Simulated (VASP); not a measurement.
# Ir (P6_3/mmc) in VASP: a series of runs

Runs on Ir. Level: PBE. Tasks: single point.

Program: VASP 6.6.1. These are calculated values, not measurements. Logs are shortened: lines on timing, memory, paths and dates and some standing lists are left out, and cuts for length are marked.

## 1. The cell of the first run

It takes space group P6_3/mmc (No. 194, hexagonal). The conventional cell has a = 2.789 Å, b = 2.789 Å, c = 4.342 Å, α = 90.00°, β = 90.00°, γ = 120.00°. Ir (site symmetry -6m2) has 12 Ir at 2.70 to 2.79 Å within 3.6 Å.

This isn't the form of Ir at room conditions, which is fcc.

## 2. Single point, PBE

Contents of INCAR:

```
PREC = Accurate ; ENCUT = 520
EDIFF = 1E-6 ; ISMEAR = 0
SIGMA = 0.15 ; LREAL = F
LASPH = T ; NELM = 60
ALGO = Fast ; ISIF = 2
LWAVE = F ; LCHARG = F
GGA = PE ; NBANDS = 16
```

Contents of KPOINTS:

```
Automatic mesh
0
Gamma
  24 24 12
```

Contents of POSCAR:

```
Ir
1.0
    2.7890726868      0.0000000000      0.0000000000
   -1.3945363434      2.4154077998      0.0000000000
    0.0000000000      0.0000000000      4.3424878629
Ir
2
Direct
    0.6666666667      0.3333333333      0.7500000000
    0.3333333333      0.6666666667      0.2500000000
```

Potentials or basis: VASP PAW PBE potentials, release 64 (Ir).

Run with:

```
> cat potpaw_PBE.64/Ir/POTCAR > POTCAR
> mpirun -np 1 vasp_std > vasp.out
```

OUTCAR:

```text
PREC = Accurate
   ENCUT = 520
   EDIFF = 1E-6
   ISMEAR = 0
   LREAL = F
   LASPH = T
   NELM = 60
   ISIF = 2
   GGA = PE

 ion  position               nearest neighbor table
   1  0.667  0.333  0.750-   2 2.70   2 2.70   2 2.70   2 2.70   2 2.70   2 2.70
   2  0.333  0.667  0.250-   1 2.70   1 2.70   1 2.70   1 2.70   1 2.70   1 2.70

  LATTYP: Found a hexagonal cell.
 ALAT       =     2.7890726868
 C/A-ratio  =     1.5569647516

  Lattice vectors:

 A1 = (   2.7890726868,   0.0000000000,   0.0000000000)
 A2 = (  -1.3945363434,   2.4154077998,   0.0000000000)
 A3 = (   0.0000000000,   0.0000000000,   4.3424878629)

Analysis of symmetry for initial positions (statically):
=====================================================================
 Subroutine PRICEL returns:
 Original cell was already a primitive cell.

 Routine SETGRP: Setting up the symmetry group for a
 hexagonal supercell.

 Subroutine GETGRP returns: Found 24 space group operations
 (whereof 12 operations were pure point group operations)
 out of a pool of 24 trial point group operations.

The static configuration has the point symmetry D_3d.
 The point group associated with its full space group is D_6h.

Analysis of symmetry for dynamics (positions and initial velocities):
=====================================================================
 Subroutine PRICEL returns:
 Original cell was already a primitive cell.

 Routine SETGRP: Setting up the symmetry group for a
 hexagonal supercell.

 Subroutine GETGRP returns: Found 24 space group operations
 (whereof 12 operations were pure point group operations)
 out of a pool of 24 trial point group operations.

The dynamic configuration has the point symmetry D_3d.
 The point group associated with its full space group is D_6h.

 Subroutine INISYM returns: Found 24 space group operations
 (whereof 12 operations are pure point group operations),
 and found     1 'primitive' translations

----------------------------------------------------------------------------------------

                                     Primitive cell

  volume of cell :      29.2542

  direct lattice vectors                    reciprocal lattice vectors
     2.789072687  0.000000000  0.000000000     0.358542108  0.207004382  0.000000000
    -1.394536343  2.415407800  0.000000000     0.000000000  0.414008765  0.000000000
     0.000000000  0.000000000  4.342487863     0.000000000  0.000000000  0.230282739

  length of vectors
     2.789072687  2.789072687  4.342487863     0.414008765  0.414008765  0.230282739

  position of ions in fractional coordinates (direct lattice)
     0.666666667  0.333333333  0.750000000
     0.333333333  0.666666667  0.250000000

  ion indices of the primitive-cell ions
   primitive index   ion index
                 1           1
                 2           2

----------------------------------------------------------------------------------------

 KPOINTS: Automatic mesh

Automatic generation of k-mesh.
 Grid dimensions read from file:
 generate k-points for:   24   24   12

 Generating k-lattice:

  Cartesian coordinates                     Fractional coordinates (reciprocal lattice)
     0.014939254  0.008625183  0.000000000     0.041666667  0.000000000  0.000000000
     0.000000000  0.017250365  0.000000000     0.000000000  0.041666667  0.000000000
     0.000000000  0.000000000  0.019190228     0.000000000  0.000000000  0.083333333

  Length of vectors
     0.017250365  0.017250365  0.019190228

  Shift w.r.t. Gamma in fractional coordinates (k-lattice)
     0.000000000  0.000000000  0.000000000

 Subroutine IBZKPT returns following result:
 ===========================================

 Found    427 irreducible k-points:

 Following reciprocal coordinates:
            Coordinates               Weight
  0.000000  0.000000  0.000000      1.000000
  0.041667 -0.000000  0.000000      6.000000
  0.083333 -0.000000  0.000000      6.000000
  0.125000  0.000000  0.000000      6.000000
  0.166667 -0.000000  0.000000      6.000000
  0.208333  0.000000  0.000000      6.000000
[... 16 lines left out ...]
  0.416667  0.041667  0.000000     12.000000
  0.458333  0.041667  0.000000     12.000000
 [... further k-points ...]
   k-points           NKPTS =    427   k-points in BZ     NKDIM =    427   number of bands    NBANDS=     16
   number of dos      NEDOS =    301   number of ions     NIONS =      2
   total plane-waves  NPLWV =  18432
   dimension x,y,z NGX =    24 NGY =   24 NGZ =   32
   dimension x,y,z NGXF=    48 NGYF=   48 NGZF=   64
   ions per type =               2
   NGX,Y,Z   is equivalent  to a cutoff of  14.31, 14.31, 12.25 a.u.
   NGXF,Y,Z  is equivalent  to a cutoff of  28.61, 28.61, 24.50 a.u.
 SYSTEM =  unknown system
   PREC   = accura    normal or accurate (medium, high low for compatibility)
   ISTART =      0    job   : 0-new  1-cont  2-samecut
   ICHARG =      2    charge: 1-file 2-atom 10-const
   ISPIN  =      1    spin polarized calculation?
   LNONCOLLINEAR =      F non collinear calculations
   LSORBIT =      F    spin-orbit coupling
   LASPH  =      T    aspherical Exc in radial PAW
   ENCUT  =  520.0 eV  38.22 Ry    6.18 a.u.   5.19  5.19  8.07*2*pi/ulx,y,z
   NELM   =     60;   NELMIN=  2; NELMDL= -5     # of ELM steps
   EDIFF  = 0.1E-05   stopping-criterion for ELM
   LREAL  =      F    real-space projection
   EDIFFG = 0.1E-04   stopping-criterion for IOM
   NSW    =      0    number of steps for IOM
   IBRION =     -1    ionic relax: 0-MD 1-quasi-New 2-CG
   NFREE  =      0    steps in history (QN), initial steepest desc. (CG)
   ISIF   =      2    stress and relaxation
   ISYM   =      2    0-nonsym 1-usesym 2-fastsym
   POTIM  = 0.5000    time-step for ionic-motion
   TEBEG  =    0.0;   TEEND  =   0.0 temperature during run
   PSTRESS=    0.0 pullay stress
   NELECT =      18.0000    total number of electrons
   NUPDOWN=      -1.0000    fix difference up-down
   EMIN   =  10.00;   EMAX   =-10.00  energy-range for DOS
   EFERMI =   0.00;   METHOD = LEGACY
   ISMEAR =     0;   SIGMA  =   0.15  broadening in eV -4-tet -1-fermi 0-gaus
   EFERMI_NEDOS =   21; number of points for ismear=-14 and -15
   IALGO  =     68    algorithm
   IMIX   =      4    mixing-type and parameters
     AMIX     =   0.40;   BMIX     =  1.00
     AMIX_MAG =   1.60;   BMIX_MAG =  1.00
  volume/ion in A,a.u.               =      14.63        98.71
  Fermi-wavevector in a.u.,A,eV,Ry     =   1.392417  2.631287 26.379323  1.938826
  Thomas-Fermi vector in A             =   2.516162
   LORBIT       =      0    0 simple, 1 ext, 2 COOP (PROOUT), +10 PAW based schemes
   GGA     = PE    functional components
   LHFCALC =     F    Hartree Fock is set to
   AEXX    =    0.0000 exact exchange contribution
   IVDW    =     0    specifies the selected vdW correction
   LEPSILON=     F    determine dielectric tensor
   LRPA    =     F    only Hartree local field effects (RPA)
 non-spin polarized calculation
 RMM-DIIS sequential band-by-band and
 Gauss-broadening in eV      SIGMA  =   0.15
  energy-cutoff  :      520.00
  volume of cell :       29.25
 maximum number of plane-waves:       802
 NGX is ok and might be reduce to    24

 number of electron      17.9999999 magnetization

 Free energy of the ion-electron system (eV)
  ---------------------------------------------------
  ext. energy  EPLUGINS =         0.00000000
  ---------------------------------------------------
  free energy    TOTEN  =       -17.52882599 eV

  energy without entropy =      -17.49819493  energy(sigma->0) =      -17.51351046

 E-fermi :   9.9940     XC(G=0): -13.7870

 val. band max:        9.9929289841   @ k =   0.3750   0.1250   0.0000
 cond. band min:       9.9959095789   @ k =   0.0417   0.0417   0.4167
 fundamental gap:      0.0029805948
 Fermi energy:         9.9939607229

 k-point     1 :       0.0000    0.0000    0.0000
  band No.  band energies     occupation
      1      -0.9269      2.00000
      2       2.1875      2.00000
      3       6.2697      2.00000
      4       6.2697      2.00000
      5       6.5835      2.00000
      6       6.9890      2.00000
[... 8 lines left out ...]
     15      26.9562      0.00000
     16      27.5533      0.00000

 k-point     2 :       0.0417   -0.0000    0.0000
  band No.  band energies     occupation
      1      -0.8631      2.00000
      2       2.2417      2.00000
      3       6.1256      2.00000
      4       6.3221      2.00000
      5       6.7140      2.00000
      6       6.9563      2.00000
[... 8 lines left out ...]
     15      27.0305      0.00000
     16      27.6432      0.00000

 k-point     3 :       0.0833   -0.0000    0.0000
  band No.  band energies     occupation
      1      -0.6742      2.00000
      2       2.3985      2.00000
      3       5.8744      2.00000
      4       6.4780      2.00000
      5       6.8438      2.00000
      6       6.9554      2.00000
[... 8 lines left out ...]
     15      27.2387      0.00000
     16      27.8447      0.00000

 k-point     4 :       0.1250    0.0000    0.0000
  band No.  band energies     occupation
      1      -0.3680      2.00000
      2       2.6388      2.00000
      3       5.6043      2.00000
      4       6.6812      2.00000
      5       6.7125      2.00000
      6       6.7335      2.00000
[... 8 lines left out ...]
     15      27.5102      0.00000
     16      27.6233      0.00000
[... 324 lines left out ...]
 k-point    22 :       0.3750    0.0417    0.0000
  band No.  band energies     occupation
      1       2.5693      2.00000
      2       2.9923      2.00000
      3       3.6763      2.00000
      4       5.8209      2.00000
      5       5.9015      2.00000
      6       6.8516      2.00000
[... 8 lines left out ...]
     15      21.4525      0.00000
     16      23.7906      0.00000

 k-point    23 :       0.4167    0.0417    0.0000
  band No.  band energies     occupation
      1       2.7232      2.00000
      2       2.8912      2.00000
      3       3.4925      2.00000
      4       5.7448      2.00000
      5       6.2066      2.00000
      6       6.7860      2.00000
[... 8 lines left out ...]
     15      20.7553      0.00000
     16      22.4316      0.00000

 k-point    24 :       0.4583    0.0417    0.0000
  band No.  band energies     occupation
      1       2.7795      2.00000
      2       2.8464      2.00000
      3       3.4001      2.00000
      4       5.7063      2.00000
      5       6.4021      2.00000
      6       6.7525      2.00000
[... 8 lines left out ...]
     15      20.4715      0.00000
     16      21.6429      0.00000

 [... further k-points ...]

------------------------ aborting loop because EDIFF is reached ----------------------------------------

  FORCE on cell =-STRESS in cart. coord.  units (eV):
  Direction    XX          YY          ZZ          XY          YZ          ZX
  --------------------------------------------------------------------------------------
  -------------------------------------------------------------------------------------
  Total       -0.8164423     -0.8164423      1.6221451     -0.0000000     -0.0000000      0.0000000
  in kB      -44.7143734    -44.7143734     88.8405769     -0.0000000     -0.0000000      0.0000000
  external PRESSURE =      -0.1960566 kB  Pullay stress =       0.0000000 kB

 VOLUME and BASIS-vectors are now :
 -----------------------------------------------------------------------------
  energy-cutoff  :      520.00
  volume of cell :       29.25
      direct lattice vectors                 reciprocal lattice vectors
     2.789072687  0.000000000  0.000000000     0.358542108  0.207004382  0.000000000
    -1.394536343  2.415407800  0.000000000     0.000000000  0.414008765  0.000000000
     0.000000000  0.000000000  4.342487863     0.000000000  0.000000000  0.230282739

 POSITION                                       TOTAL-FORCE (eV/Angst)
 -----------------------------------------------------------------------------------
      1.39454      0.80514      3.25687         0.000000     -0.000000      0.000000
     -0.00000      1.61027      1.08562        -0.000000      0.000000      0.000000
 -----------------------------------------------------------------------------------
    total drift:                               -0.000000      0.000000     -0.000000

  FREE ENERGIE OF THE ION-ELECTRON SYSTEM (eV)
  ---------------------------------------------------
  free  energy   TOTEN  =       -17.5288259913 eV

  energy  without entropy=      -17.4981949294  energy(sigma->0) =      -17.51351046
```

Wall time 1.8 min (1 thread of Intel Xeon 6975P-C (Granite Rapids), shared host); peak memory 0.29 GiB.

What came out:

```yaml
Free_energy: -17.5288 eV
Pressure: 0.0 GPa
Band_gap_on_the_k_mesh: zero (bands 9 and 10 overlap by 3.12 eV)
```

Levels at points of the mesh, in eV from the Fermi level:
| k point | band 5 | band 6 | band 7 | band 8 | band 9 | band 10 | band 11 | band 12 | band 13 | band 14 |
| --- | --- | --- | --- | --- | --- | --- | --- | --- | --- | --- |
| (0.00, 0.00, 0.00) | -3.41 | -3.00 | -3.00 | -2.64 | -2.64 | -0.36 | 0.21 | 0.21 | 7.29 | 14.04 |
| (0.50, 0.00, 0.00) | -3.50 | -3.23 | -2.65 | 0.37 | 0.86 | 1.05 | 2.67 | 4.01 | 8.19 | 10.44 |
| (0.00, 0.00, 0.50) | -3.95 | -3.95 | -3.95 | -3.95 | -0.47 | -0.47 | -0.47 | -0.47 | 13.63 | 13.63 |
| (0.50, 0.00, 0.50) | -2.24 | -2.24 | -0.98 | -0.98 | 0.67 | 0.67 | 1.90 | 1.90 | 7.25 | 7.25 |

Caveat: the stress differs along the axes, from -4 to 9 GPa; spin-orbit coupling is left out, which moves the levels of the heavy elements.

## 3. Single point, PBE

Contents of INCAR:

```
PREC = Accurate ; ENCUT = 520
EDIFF = 1E-6 ; ISMEAR = 0
SIGMA = 0.15 ; LREAL = F
LASPH = T ; NELM = 80
ALGO = Fast ; ISIF = 2
LWAVE = F ; LCHARG = T
GGA = PE ; LELF = T
LVHAR = T ; NBANDS = 16
```

Contents of KPOINTS:

```
regular mesh
0
Gamma
  24 24 12
```

Contents of POSCAR:

```
Ir
1.0
    2.7069930703      0.0000000000      0.0000000000
   -1.3534965352      2.3443247668      0.0000000000
    0.0000000000      0.0000000000      4.6098202425
Ir
2
Direct
    0.6666666667      0.3333333333      0.7500000000
    0.3333333333      0.6666666667      0.2500000000
```

Potentials or basis: VASP PAW PBE potentials, release 64 (Ir).

Run with:

```
> cat potpaw_PBE.64/Ir/POTCAR > POTCAR
> mpirun -np 1 vasp_std > vasp.out
```

Run time: 2 min. Hardware: 1 thread of Intel Xeon 6975P-C (Granite Rapids), shared host; peak memory 0.28 GiB.

The run converged. Its results:

| Property | Result |
| --- | --- |
| Free energy | -17.5134 eV |
| Pressure | -0.2 GPa |
| Band gap on the k mesh | zero (bands 9 and 10 overlap by 3.43 eV) |

Stress tensor (GPa, compression positive):
```
  5.47   0.00   0.00
  0.00   5.47   0.00
  0.00   0.00 -11.40
```

Levels at points of the mesh, in eV from the Fermi level:
```tsv
k point	band 7	band 8	band 9	band 10	band 11	band 12
(0.00, 0.00, 0.00)	-3.06	-1.80	-1.80	-1.12	0.35	0.35
(0.50, 0.00, 0.00)	-3.03	0.77	1.05	1.35	3.00	4.50
(0.00, 0.00, 0.50)	-3.60	-3.60	-0.36	-0.36	-0.36	-0.36
(0.50, 0.00, 0.50)	-0.81	-0.81	1.22	1.22	2.01	2.01
```

Caveat: the stress differs along the axes, from -11 to 5 GPa; spin-orbit coupling is left out, which moves the levels of the heavy elements.
